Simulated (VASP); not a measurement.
# Mo in VASP: single point with PBE+D3(BJ)

Aim: the single point of Mo with PBE+D3(BJ).

Everything below comes from runs of VASP 6.6.1. Logs are shortened: lines on timing, memory, paths and dates and some standing lists are left out, and cuts for length are marked.

### Step 1. The cell of the first run

The cell holds a slab with vacuum, 4 atoms: a = 3.126 Å, b = 3.126 Å, c = 25.620 Å, α = 90.00°, β = 90.00°, γ = 90.00°.

### Step 2. Single point, PBE+D3(BJ)

INCAR reads:

```
PREC = Accurate ; ENCUT = 400
EDIFF = 1E-6 ; ISMEAR = 1
SIGMA = 0.1 ; LREAL = F
LASPH = T ; NELM = 120
ALGO = Normal ; ISIF = 2
LWAVE = F ; LCHARG = F
LDIPOL = T ; IDIPOL = 3
DIPOL = 0.5 0.5 0.663 ; GGA = PE
IVDW = 12 ; NBANDS = 36
GGA_COMPAT = F ; NELMDL = -8
```

KPOINTS reads:

```
Automatic mesh
0
Gamma
  12 12 1
```

POSCAR reads:

```
Mo
1.0
    3.1264326107      0.0000000000      0.0000000000
    0.0000000000      3.1264326107      0.0000000000
    0.0000000000      0.0000000000     25.6202568942
Mo
4
Direct
    0.0000000000      0.0000000000      0.5723717643
    0.5000000000      0.5000000000      0.6318797360
    1.0000000000      0.0000000000      0.6965163824
    0.5000000000      0.5000000000      0.7513798620
```

Potentials or basis: VASP PAW PBE potentials, release 64 (Mo_sv).

Command:

```sh
$ cat potpaw_PBE.64/Mo_sv/POTCAR > POTCAR
$ mpirun -np 1 vasp_std > vasp.out
```

OUTCAR:

```text
PREC = Accurate
   ENCUT = 400
   EDIFF = 1E-6
   ISMEAR = 1
   LREAL = F
   LASPH = T
   NELM = 120
   ISIF = 2
   GGA = PE
   IVDW = 12
   NELMDL = -8
 IVDW          = 12

 ion  position               nearest neighbor table
   1  0.000  0.000  0.572-   2 2.69   2 2.69   2 2.69   2 2.69   3 3.18
   2  0.500  0.500  0.632-   1 2.69   1 2.69   1 2.69   1 2.69   3 2.76   3 2.76   3 2.76   3 2.76
                             4 3.06
   3  0.000  0.000  0.697-   4 2.62   4 2.62   4 2.62   4 2.62   2 2.76   2 2.76   2 2.76   2 2.76
                             1 3.18
   4  0.500  0.500  0.751-   3 2.62   3 2.62   3 2.62   3 2.62   2 3.06

  LATTYP: Found a simple tetragonal cell.
 ALAT       =     3.1264326107
 C/A-ratio  =     8.1947254537

  Lattice vectors:

 A1 = (   3.1264326107,   0.0000000000,   0.0000000000)
 A2 = (   0.0000000000,   3.1264326107,   0.0000000000)
 A3 = (   0.0000000000,   0.0000000000,  25.6202568942)

Analysis of symmetry for initial positions (statically):
=====================================================================
 Subroutine PRICEL returns:
 Original cell was already a primitive cell.

 Routine SETGRP: Setting up the symmetry group for a
 simple tetragonal supercell.

 Subroutine GETGRP returns: Found  8 space group operations
 (whereof  8 operations were pure point group operations)
 out of a pool of 16 trial point group operations.

The static configuration has the point symmetry C_4v.

Analysis of symmetry for dynamics (positions and initial velocities):
=====================================================================
 Subroutine PRICEL returns:
 Original cell was already a primitive cell.

 Routine SETGRP: Setting up the symmetry group for a
 simple tetragonal supercell.

 Subroutine GETGRP returns: Found  8 space group operations
 (whereof  8 operations were pure point group operations)
 out of a pool of 16 trial point group operations.

The dynamic configuration has the point symmetry C_4v.

 Subroutine INISYM returns: Found  8 space group operations
 (whereof  8 operations are pure point group operations),
 and found     1 'primitive' translations

----------------------------------------------------------------------------------------

                                     Primitive cell

  volume of cell :     250.4273

  direct lattice vectors                    reciprocal lattice vectors
     3.126432611  0.000000000  0.000000000     0.319853368  0.000000000  0.000000000
     0.000000000  3.126432611  0.000000000     0.000000000  0.319853368  0.000000000
     0.000000000  0.000000000 25.620256894     0.000000000  0.000000000  0.039031615

  length of vectors
     3.126432611  3.126432611 25.620256894     0.319853368  0.319853368  0.039031615

  position of ions in fractional coordinates (direct lattice)
     0.000000000  0.000000000  0.572371764
     0.500000000  0.500000000  0.631879736
     0.000000000  0.000000000  0.696516382
     0.500000000  0.500000000  0.751379862

  ion indices of the primitive-cell ions
   primitive index   ion index
                 1           1
                 2           2
                 3           3
                 4           4

----------------------------------------------------------------------------------------

 KPOINTS: Automatic mesh

Automatic generation of k-mesh.
 Grid dimensions read from file:
 generate k-points for:   12   12    1

 Generating k-lattice:

  Cartesian coordinates                     Fractional coordinates (reciprocal lattice)
     0.026654447  0.000000000  0.000000000     0.083333333  0.000000000  0.000000000
     0.000000000  0.026654447  0.000000000     0.000000000  0.083333333  0.000000000
     0.000000000  0.000000000  0.039031615     0.000000000  0.000000000  1.000000000

  Length of vectors
     0.026654447  0.026654447  0.039031615

  Shift w.r.t. Gamma in fractional coordinates (k-lattice)
     0.000000000  0.000000000  0.000000000

 Subroutine IBZKPT returns following result:
 ===========================================

 Found     28 irreducible k-points:

 Following reciprocal coordinates:
            Coordinates               Weight
  0.000000  0.000000  0.000000      1.000000
  0.083333  0.000000  0.000000      4.000000
  0.166667  0.000000  0.000000      4.000000
  0.250000  0.000000  0.000000      4.000000
  0.333333  0.000000  0.000000      4.000000
  0.416667  0.000000  0.000000      4.000000
[... 16 lines left out ...]
  0.333333  0.333333  0.000000      4.000000
  0.416667  0.333333  0.000000      8.000000
 [... further k-points ...]
   k-points           NKPTS =     28   k-points in BZ     NKDIM =     28   number of bands    NBANDS=     36
   number of dos      NEDOS =    301   number of ions     NIONS =      4
   total plane-waves  NPLWV =  67200
   dimension x,y,z NGX =    20 NGY =   20 NGZ =  168
   dimension x,y,z NGXF=    40 NGYF=   40 NGZF=  336
   ions per type =               4
   NGX,Y,Z   is equivalent  to a cutoff of  10.63, 10.63, 10.90 a.u.
   NGXF,Y,Z  is equivalent  to a cutoff of  21.27, 21.27, 21.80 a.u.
 SYSTEM =  unknown system
   PREC   = accura    normal or accurate (medium, high low for compatibility)
   ISTART =      0    job   : 0-new  1-cont  2-samecut
   ICHARG =      2    charge: 1-file 2-atom 10-const
   ISPIN  =      1    spin polarized calculation?
   LNONCOLLINEAR =      F non collinear calculations
   LSORBIT =      F    spin-orbit coupling
   LASPH  =      T    aspherical Exc in radial PAW
   ENCUT  =  400.0 eV  29.40 Ry    5.42 a.u.   5.10  5.10 41.78*2*pi/ulx,y,z
   NELM   =    120;   NELMIN=  2; NELMDL= -8     # of ELM steps
   EDIFF  = 0.1E-05   stopping-criterion for ELM
   LREAL  =      F    real-space projection
[... 7 lines left out ...]
   TEBEG  =    0.0;   TEEND  =   0.0 temperature during run
   PSTRESS=    0.0 pullay stress
   NELECT =      56.0000    total number of electrons
   NUPDOWN=      -1.0000    fix difference up-down
   EMIN   =  10.00;   EMAX   =-10.00  energy-range for DOS
   EFERMI =   0.00;   METHOD = LEGACY
   ISMEAR =     1;   SIGMA  =   0.10  broadening in eV -4-tet -1-fermi 0-gaus
   EFERMI_NEDOS =   21; number of points for ismear=-14 and -15
   IALGO  =     38    algorithm
   IMIX   =      4    mixing-type and parameters
     AMIX     =   0.40;   BMIX     =  1.00
     AMIX_MAG =   1.60;   BMIX_MAG =  1.00
  volume/ion in A,a.u.               =      62.61       422.49
  Fermi-wavevector in a.u.,A,eV,Ry     =   0.993673  1.877770 13.434211  0.987387
  Thomas-Fermi vector in A             =   2.125571
   LORBIT       =      0    0 simple, 1 ext, 2 COOP (PROOUT), +10 PAW based schemes
   GGA     = PE    functional components
   LHFCALC =     F    Hartree Fock is set to
   AEXX    =    0.0000 exact exchange contribution
   IVDW    =    12    specifies the selected vdW correction
   LEPSILON=     F    determine dielectric tensor
   LRPA    =     F    only Hartree local field effects (RPA)
 non-spin polarized calculation
 Methfessel and Paxton  Order N= 1 SIGMA  =   0.10
  energy-cutoff  :      400.00
  volume of cell :      250.43
 maximum number of plane-waves:      4600
   NGX = 11   NGY = 11   NGZ = 83

 dipolmoment           0.000000      0.000000      0.000246 electrons x Angstroem

 number of electron      55.9999976 magnetization

 dipolmoment           0.000000      0.000000     -0.000353 electrons x Angstroem

 Free energy of the ion-electron system (eV)
  ---------------------------------------------------
  ext. energy  EPLUGINS =         0.00000000
  ---------------------------------------------------
  free energy    TOTEN  =       -39.72916164 eV

  energy without entropy =      -39.73057811  energy(sigma->0) =      -39.72963380

 E-fermi :   0.2594     XC(G=0):  -4.2261

 val. band max:        0.2480005394   @ k =   0.1667   0.0000   0.0000
 cond. band min:       0.2620707776   @ k =   0.3333   0.0000   0.0000
 fundamental gap:      0.0140702381
 Fermi energy:         0.2593665627

 k-point     1 :       0.0000    0.0000    0.0000
  band No.  band energies     occupation
      1     -60.6433      2.00000
      2     -60.4744      2.00000
      3     -60.1967      2.00000
      4     -60.1070      2.00000
      5     -34.9217      2.00000
      6     -34.8327      2.00000
[... 28 lines left out ...]
     35       2.7016      0.00000
     36       3.0482      0.00000

 k-point     2 :       0.0833    0.0000    0.0000
  band No.  band energies     occupation
      1     -60.6355      2.00000
      2     -60.4708      2.00000
      3     -60.1985      2.00000
      4     -60.1109      2.00000
      5     -34.9388      2.00000
      6     -34.8906      2.00000
[... 28 lines left out ...]
     35       2.5396      0.00000
     36       2.7033      0.00000

 k-point     3 :       0.1667    0.0000    0.0000
  band No.  band energies     occupation
      1     -60.6131      2.00000
      2     -60.4609      2.00000
      3     -60.2039      2.00000
      4     -60.1221      2.00000
      5     -35.0099      2.00000
      6     -34.9678      2.00000
[... 28 lines left out ...]
     35       2.4309      0.00000
     36       2.5322      0.00000
[... 742 lines left out ...]
 k-point    23 :       0.3333    0.3333    0.0000
  band No.  band energies     occupation
      1     -60.4837      2.00000
      2     -60.4260      2.00000
      3     -60.2197      2.00000
      4     -60.1592      2.00000
      5     -35.1620      2.00000
      6     -35.0828      2.00000
[... 28 lines left out ...]
     35       2.6332      0.00000
     36       3.0541      0.00000

 k-point    24 :       0.4167    0.3333    0.0000
  band No.  band energies     occupation
      1     -60.4654      2.00000
      2     -60.4273      2.00000
      3     -60.2189      2.00000
      4     -60.1601      2.00000
      5     -35.2014      2.00000
      6     -35.1447      2.00000
[... 28 lines left out ...]
     35       3.0330      0.00000
     36       3.1585      0.00000

 [... further k-points ...]

------------------------ aborting loop because EDIFF is reached ----------------------------------------

 vacuum level on the upper side and lower side of the slab       (xc-potential included)        -0.011        -0.005

 Edisp (eV)   -1.82396

 E8    (eV) :    -0.9026

  FORCE on cell =-STRESS in cart. coord.  units (eV):
  Direction    XX          YY          ZZ          XY          YZ          ZX
  --------------------------------------------------------------------------------------
  -------------------------------------------------------------------------------------
  Total      -5.51927    -5.51927    -2.97778     0.00000     0.00000     0.00000
  in kB     -35.31104   -35.31104   -19.05114     0.00000     0.00000     0.00000
  external pressure =      -29.89 kB  Pullay stress =        0.00 kB

 VOLUME and BASIS-vectors are now :
 -----------------------------------------------------------------------------
  energy-cutoff  :      400.00
  volume of cell :      250.43
      direct lattice vectors                 reciprocal lattice vectors
     3.126432611  0.000000000  0.000000000     0.319853368  0.000000000  0.000000000
     0.000000000  3.126432611  0.000000000     0.000000000  0.319853368  0.000000000
     0.000000000  0.000000000 25.620256894     0.000000000  0.000000000  0.039031615

 POSITION                                       TOTAL-FORCE (eV/Angst)
 -----------------------------------------------------------------------------------
      0.00000      0.00000     14.66431         0.000000     -0.000000      1.264509
      1.56322      1.56322     16.18892        -0.000000     -0.000000     -1.105677
      0.00000      0.00000     17.84493        -0.000000     -0.000000      0.099594
      1.56322      1.56322     19.25055        -0.000000      0.000000     -0.258426
 -----------------------------------------------------------------------------------
    total drift:                                0.000000      0.000000     -0.000074

  FREE ENERGIE OF THE ION-ELECTRON SYSTEM (eV)
  ---------------------------------------------------
  free  energy   TOTEN  =       -41.5531242458 eV

  energy  without entropy=      -41.5545407171  energy(sigma->0) =      -41.55359640

 vacuum level on the upper side and lower side of the slab         4.039         4.095
```

It took 4.2 min on 1 thread of Intel Xeon 8481C, shared host; peak memory 0.32 GiB.

Results:

```yaml
Free_energy: -41.5531 eV
Largest_force: 1.265 eV/Å
Band_gap_on_the_k_mesh: zero (bands 28 and 29 overlap by 1.95 eV)
Dispersion_energy_per_atom: -0.456 eV
```

Forces on the atoms (eV/Å):
```
Mo   0.000  0.000  1.265
Mo   0.000  0.000 -1.106
Mo   0.000  0.000  0.100
Mo   0.000  0.000 -0.258
```

Levels at points of the mesh, in eV from the Fermi level:
```csv
k point,band 24,band 25,band 26,band 27,band 28,band 29,band 30,band 31,band 32,band 33
"(0.00, 0.00, 0.00)",-0.94,-0.69,-0.66,-0.26,-0.26,-0.11,0.11,0.47,1.08,1.08
"(0.50, 0.00, 0.00)",-1.96,-0.82,-0.74,-0.20,-0.19,0.72,1.02,1.35,1.61,2.40
"(0.50, 0.50, 0.00)",-2.16,-0.92,-0.92,1.73,1.74,1.74,1.79,2.38,2.51,2.73
```
